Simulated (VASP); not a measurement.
# Ni (Fm-3m) in VASP: further runs

The runs below take Ni through single point, with PBE.

Program: VASP 6.6.1. These are calculated values, not measurements. Logs are shortened: lines on timing, memory, paths and dates and some standing lists are left out, and cuts for length are marked.

## (1) The cell of the first run

It takes space group Fm-3m (No. 225, cubic). Conventional cell: a = 3.548 Å, b = 3.548 Å, c = 3.548 Å, α = 90.00°, β = 90.00°, γ = 90.00°. Within 3.3 Å of Ni (site symmetry m-3m) lie 12 Ni at 2.51 Å.

## (2) Single point, PBE, collinear spin, ferromagnetic start

Contents of INCAR:

```
SYSTEM = Ni
ALGO = Normal ; EDIFF = 1E-6
ENCUT = 600 ; GGA = PE
GGA_COMPAT = .False. ; ISIF = 2
ISMEAR = -1 ; ISPIN = 2
LASPH = .True. ; LCHARG = .False.
LMAXMIX = 4 ; LORBIT = 11
LREAL = .False. ; LWAVE = .False.
MAGMOM = 2 ; NBANDS = 15
NELM = 200 ; PREC = Accurate
SIGMA = 0.01
```

Contents of KPOINTS:

```
k-points
0
Gamma
  12 12 12
  0 0 0
```

Contents of POSCAR:

```
Ni
1.0
    0.0000000000      1.7740500000      1.7740500000
    1.7740500000      0.0000000000      1.7740500000
    1.7740500000      1.7740500000      0.0000000000
Ni
1
Direct
    0.0000000000      0.0000000000      0.0000000000
```

Potentials or basis: VASP PAW PBE potentials, release 64 (Ni).

The run is started by

```sh
> cat potpaw_PBE.64/Ni/POTCAR > POTCAR
> mpirun -np 1 vasp_std > vasp.out
```

OUTCAR:

```text
SYSTEM = Ni
   EDIFF = 1E-6
   ENCUT = 600
   GGA = PE
   ISIF = 2
   ISMEAR = -1
   ISPIN = 2
   LASPH = .True.
   LORBIT = 11
   LREAL = .False.
   NELM = 200
   PREC = Accurate

 ion  position               nearest neighbor table
   1  0.000  0.000  0.000-

  LATTYP: Found a face centered cubic cell.
 ALAT       =     3.5481000000

  Lattice vectors:

 A1 = (   0.0000000000,   1.7740500000,   1.7740500000)
 A2 = (   1.7740500000,   0.0000000000,   1.7740500000)
 A3 = (   1.7740500000,   1.7740500000,   0.0000000000)

Analysis of symmetry for initial positions (statically):
=====================================================================
 Subroutine PRICEL returns:
 Original cell was already a primitive cell.

 Routine SETGRP: Setting up the symmetry group for a
 face centered cubic supercell.

 Subroutine GETGRP returns: Found 48 space group operations
 (whereof 48 operations were pure point group operations)
 out of a pool of 48 trial point group operations.

The static configuration has the point symmetry O_h .

Analysis of symmetry for dynamics (positions and initial velocities):
=====================================================================
 Subroutine PRICEL returns:
 Original cell was already a primitive cell.

 Routine SETGRP: Setting up the symmetry group for a
 face centered cubic supercell.

 Subroutine GETGRP returns: Found 48 space group operations
 (whereof 48 operations were pure point group operations)
 out of a pool of 48 trial point group operations.

The dynamic configuration has the point symmetry O_h .

Analysis of structural, dynamic, and magnetic symmetry:
=====================================================================
 Subroutine PRICEL returns:
 Original cell was already a primitive cell.

 Routine SETGRP: Setting up the symmetry group for a
 face centered cubic supercell.

 Subroutine GETGRP returns: Found 48 space group operations
 (whereof 48 operations were pure point group operations)
 out of a pool of 48 trial point group operations.

The overall configuration has the point symmetry O_h .

 Subroutine INISYM returns: Found 48 space group operations
 (whereof 48 operations are pure point group operations),
 and found     1 'primitive' translations

----------------------------------------------------------------------------------------

                                     Primitive cell

  volume of cell :      11.1668

  direct lattice vectors                    reciprocal lattice vectors
     0.000000000  1.774050000  1.774050000    -0.281840985  0.281840985  0.281840985
     1.774050000  0.000000000  1.774050000     0.281840985 -0.281840985  0.281840985
     1.774050000  1.774050000  0.000000000     0.281840985  0.281840985 -0.281840985

  length of vectors
     2.508885570  2.508885570  2.508885570     0.488162906  0.488162906  0.488162906

  position of ions in fractional coordinates (direct lattice)
     0.000000000  0.000000000  0.000000000

  ion indices of the primitive-cell ions
   primitive index   ion index
                 1           1

----------------------------------------------------------------------------------------

 KPOINTS: k-points

Automatic generation of k-mesh.
 Grid dimensions read from file:
 generate k-points for:   12   12   12

 Generating k-lattice:

  Cartesian coordinates                     Fractional coordinates (reciprocal lattice)
    -0.023486749  0.023486749  0.023486749     0.083333333  0.000000000  0.000000000
     0.023486749 -0.023486749  0.023486749     0.000000000  0.083333333  0.000000000
     0.023486749  0.023486749 -0.023486749     0.000000000  0.000000000  0.083333333

  Length of vectors
     0.040680242  0.040680242  0.040680242

  Shift w.r.t. Gamma in fractional coordinates (k-lattice)
     0.000000000  0.000000000  0.000000000

 Subroutine IBZKPT returns following result:
 ===========================================

 Found     72 irreducible k-points:

 Following reciprocal coordinates:
            Coordinates               Weight
  0.000000  0.000000  0.000000      1.000000
  0.083333  0.000000  0.000000      8.000000
  0.166667  0.000000  0.000000      8.000000
  0.250000  0.000000  0.000000      8.000000
  0.333333  0.000000  0.000000      8.000000
  0.416667  0.000000  0.000000      8.000000
[... 16 lines left out ...]
  0.500000  0.166667  0.000000     24.000000
 -0.416667  0.166667  0.000000     24.000000
 [... further k-points ...]
   k-points           NKPTS =     72   k-points in BZ     NKDIM =     72   number of bands    NBANDS=     15
   number of dos      NEDOS =    301   number of ions     NIONS =      1
   total plane-waves  NPLWV =   8000
   dimension x,y,z NGX =    20 NGY =   20 NGZ =   20
   dimension x,y,z NGXF=    40 NGYF=   40 NGZF=   40
   ions per type =               1
   NGX,Y,Z   is equivalent  to a cutoff of  13.25, 13.25, 13.25 a.u.
   NGXF,Y,Z  is equivalent  to a cutoff of  26.51, 26.51, 26.51 a.u.
 SYSTEM =  Ni
   PREC   = accura    normal or accurate (medium, high low for compatibility)
   ISTART =      0    job   : 0-new  1-cont  2-samecut
   ICHARG =      2    charge: 1-file 2-atom 10-const
   ISPIN  =      2    spin polarized calculation?
   LNONCOLLINEAR =      F non collinear calculations
   LSORBIT =      F    spin-orbit coupling
   LASPH  =      T    aspherical Exc in radial PAW
   ENCUT  =  600.0 eV  44.10 Ry    6.64 a.u.   5.01  5.01  5.01*2*pi/ulx,y,z
   NELM   =    200;   NELMIN=  2; NELMDL= -5     # of ELM steps
   EDIFF  = 0.1E-05   stopping-criterion for ELM
   LREAL  =      F    real-space projection
   EDIFFG = 0.1E-04   stopping-criterion for IOM
   NSW    =      0    number of steps for IOM
   IBRION =     -1    ionic relax: 0-MD 1-quasi-New 2-CG
   NFREE  =      0    steps in history (QN), initial steepest desc. (CG)
   ISIF   =      2    stress and relaxation
   ISYM   =      2    0-nonsym 1-usesym 2-fastsym
   POTIM  = 0.5000    time-step for ionic-motion
   TEBEG  =    0.0;   TEEND  =   0.0 temperature during run
   PSTRESS=    0.0 pullay stress
   NELECT =      10.0000    total number of electrons
   NUPDOWN=      -1.0000    fix difference up-down
   EMIN   =  10.00;   EMAX   =-10.00  energy-range for DOS
   EFERMI =   0.00;   METHOD = LEGACY
   ISMEAR =    -1;   SIGMA  =   0.01  broadening in eV -4-tet -1-fermi 0-gaus
   EFERMI_NEDOS =   21; number of points for ismear=-14 and -15
   IALGO  =     38    algorithm
   IMIX   =      4    mixing-type and parameters
     AMIX     =   0.40;   BMIX     =  1.00
     AMIX_MAG =   1.60;   BMIX_MAG =  1.00
  volume/ion in A,a.u.               =      11.17        75.36
  Fermi-wavevector in a.u.,A,eV,Ry     =   1.577971  2.981933 33.878398  2.489992
  Thomas-Fermi vector in A             =   2.678572
   LORBIT       =     11    0 simple, 1 ext, 2 COOP (PROOUT), +10 PAW based schemes
   GGA     = PE    functional components
   LHFCALC =     F    Hartree Fock is set to
   AEXX    =    0.0000 exact exchange contribution
   IVDW    =     0    specifies the selected vdW correction
   LEPSILON=     F    determine dielectric tensor
   LRPA    =     F    only Hartree local field effects (RPA)
 spin polarized calculation
  energy-cutoff  :      600.00
  volume of cell :       11.17
 maximum number of plane-waves:       388
   NGX =  9   NGY =  9   NGZ =  9

 number of electron      10.0000008 magnetization       0.6911698

 Free energy of the ion-electron system (eV)
  ---------------------------------------------------
  ext. energy  EPLUGINS =         0.00000000
  ---------------------------------------------------
  free energy    TOTEN  =        -5.46619535 eV

  energy without entropy =       -5.46583964  energy(sigma->0) =       -5.46601749

 E-fermi :   9.0208     XC(G=0): -13.1042

 val. band max:        9.0040820553   @ k =  -0.1667   0.1667   0.0000
 cond. band min:       9.0307153288   @ k =   0.4167   0.4167   0.0000
 fundamental gap:      0.0266332735
 Fermi energy:         9.0208409407

 spin component 1

 k-point     1 :       0.0000    0.0000    0.0000
  band No.  band energies     occupation
      1       0.1829      1.00000
      2       6.5856      1.00000
      3       6.5856      1.00000
      4       6.5856      1.00000
      5       7.7407      1.00000
      6       7.7407      1.00000
      7      32.5212      0.00000
      8      36.1730      0.00000
      9      36.1730      0.00000
     10      36.1730      0.00000
     11      39.0190      0.00000
     12      39.0190      0.00000
     13      39.0190      0.00000
     14      42.0589      0.00000
     15      48.0494      0.00000
[... 397 lines left out ...]
 k-point    24 :      -0.4167    0.1667    0.0000
  band No.  band energies     occupation
      1       4.8157      1.00000
      2       6.2528      1.00000
      3       6.8065      1.00000
      4       6.9823      1.00000
      5       8.2181      1.00000
      6      11.1319      0.00000
      7      14.9671      0.00000
      8      25.4663      0.00000
      9      30.1403      0.00000
     10      31.4041      0.00000
     11      40.4040      0.00000
     12      40.9291      0.00000
     13      47.6902      0.00000
     14      50.3720      0.00000
     15      51.5620      0.00000

 [... further k-points ...]

 spin component 2

 k-point     1 :       0.0000    0.0000    0.0000
  band No.  band energies     occupation
      1       0.1453      1.00000
      2       7.4245      1.00000
      3       7.4245      1.00000
      4       7.4245      1.00000
      5       8.3733      1.00000
      6       8.3733      1.00000
      7      32.3397      0.00000
      8      36.1559      0.00000
      9      36.1559      0.00000
     10      36.1559      0.00000
     11      39.1300      0.00000
     12      39.1300      0.00000
     13      39.1300      0.00000
     14      41.9328      0.00000
     15      48.2602      0.00000
[... 397 lines left out ...]
 k-point    24 :      -0.4167    0.1667    0.0000
  band No.  band energies     occupation
      1       5.3349      1.00000
      2       6.7501      1.00000
      3       7.4118      1.00000
      4       7.6556      1.00000
      5       9.0636      0.01375
      6      11.4704      0.00000
      7      15.3542      0.00000
      8      25.5442      0.00000
      9      30.2200      0.00000
     10      31.4043      0.00000
     11      40.4469      0.00000
     12      40.8989      0.00000
     13      47.7860      0.00000
     14      50.4975      0.00000
     15      51.6469      0.00000

 [... further k-points ...]

------------------------ aborting loop because EDIFF is reached ----------------------------------------

  FORCE on cell =-STRESS in cart. coord.  units (eV):
  Direction    XX          YY          ZZ          XY          YZ          ZX
  --------------------------------------------------------------------------------------
  -------------------------------------------------------------------------------------
  Total       -0.3071069     -0.3071069     -0.3071069      0.0000000      0.0000000      0.0000000
  in kB      -44.0628440    -44.0628440    -44.0628440      0.0000000      0.0000000      0.0000000
  external PRESSURE =     -44.0628440 kB  Pullay stress =       0.0000000 kB

 VOLUME and BASIS-vectors are now :
 -----------------------------------------------------------------------------
  energy-cutoff  :      600.00
  volume of cell :       11.17
      direct lattice vectors                 reciprocal lattice vectors
     0.000000000  1.774050000  1.774050000    -0.281840985  0.281840985  0.281840985
     1.774050000  0.000000000  1.774050000     0.281840985 -0.281840985  0.281840985
     1.774050000  1.774050000  0.000000000     0.281840985  0.281840985 -0.281840985

 POSITION                                       TOTAL-FORCE (eV/Angst)
 -----------------------------------------------------------------------------------
      0.00000      0.00000      0.00000         0.000000     -0.000000      0.000000
 -----------------------------------------------------------------------------------
    total drift:                                0.000000      0.000000      0.000000

  FREE ENERGIE OF THE ION-ELECTRON SYSTEM (eV)
  ---------------------------------------------------
  free  energy   TOTEN  =        -5.4661953504 eV

  energy  without entropy=       -5.4658396372  energy(sigma->0) =       -5.46601749

 total charge

# of ion       s       p       d       tot
------------------------------------------
    1        0.489   0.477   8.298   9.264

 magnetization (x)

# of ion       s       p       d       tot
------------------------------------------
    1       -0.006  -0.026   0.738   0.706
```

Wall time 24 s (1 thread of Intel Xeon 8481C, shared host); peak memory 0.14 GiB.

What came out:

```yaml
Free_energy: -5.4662 eV
Pressure: -4.4 GPa
Net_moment: 0.69 μB per cell
Site_moments: Ni +0.71 μB
Valence_electrons_inside_the_program's_atomic_spheres: Ni 9.26
```

Caveat: the cell stands under tension.

## (3) Single point, PBE, collinear spin, ferromagnetic start

Contents of INCAR:

```
PREC     = Accurate       # precision mode
ENCUT    = 600            # plane-wave cutoff, eV
EDIFF    = 1E-6           # SCF threshold, eV
ISMEAR   = -1             # smearing method
SIGMA    = 0.1            # smearing width, eV
LREAL    = False          # projectors in reciprocal space
LASPH    = True           # aspherical terms in the spheres
NELM     = 200            # most SCF steps
ALGO     = Normal         # electronic algorithm
ISIF     = 2              # what is computed and relaxed
LWAVE    = False          # write WAVECAR
LCHARG   = False          # write CHGCAR
ISPIN    = 2              # spin polarisation
MAGMOM   = 2              # initial moments
LORBIT   = 11             # projections on sites
LMAXMIX  = 4              # l up to which the mixer works
GGA      = PE             # functional
NBANDS   = 15             # bands
GGA_COMPAT= False
```

Contents of KPOINTS:

```
regular mesh
0
Gamma
  12 12 12
```

POSCAR is that of step 2.

Potentials or basis: VASP PAW PBE potentials, release 64 (Ni).

The run is started by

```sh
> cat potpaw_PBE.64/Ni/POTCAR > POTCAR
> mpirun -np 1 vasp_std > vasp.out
```

Wall time 36 s (1 thread of Intel Xeon (Emerald Rapids), shared host); peak memory 0.14 GiB.

Results (log left out):

```yaml
Free_energy: -5.4939 eV
Pressure: -4.2 GPa
Net_moment: 0.64 μB per cell
Site_moments: Ni +0.66 μB
Valence_electrons_inside_the_program's_atomic_spheres: Ni 9.27
```

Levels at points of the mesh, in eV from the Fermi level:
Spin up:
```
           k point  band 2  band 3  band 4  band 5  band 6  band 7  band 8  band 9
(0.00, 0.00, 0.00)   -2.36   -2.36   -2.36   -1.24   -1.24   23.52   27.17   27.17
(0.50, 0.00, 0.00)   -2.34   -2.34   -0.60   -0.60   -0.23    5.49   22.02   24.23
(0.50, 0.50, 0.00)   -4.05   -0.56   -0.48   -0.48    2.45    9.00   14.60   14.60
```
Spin down:
```tsv
k point	band 1	band 2	band 3	band 4	band 5	band 6	band 7	band 8	band 9
(0.00, 0.00, 0.00)	-8.85	-1.60	-1.60	-1.60	-0.62	-0.62	23.35	27.16	27.16
(0.50, 0.00, 0.00)	-4.25	-1.71	-1.71	-0.29	0.17	0.17	5.92	21.87	24.32
(0.50, 0.50, 0.00)	-4.12	-3.43	0.09	0.39	0.39	2.41	9.25	14.61	14.61
```

Caveat: the cell stands under tension.
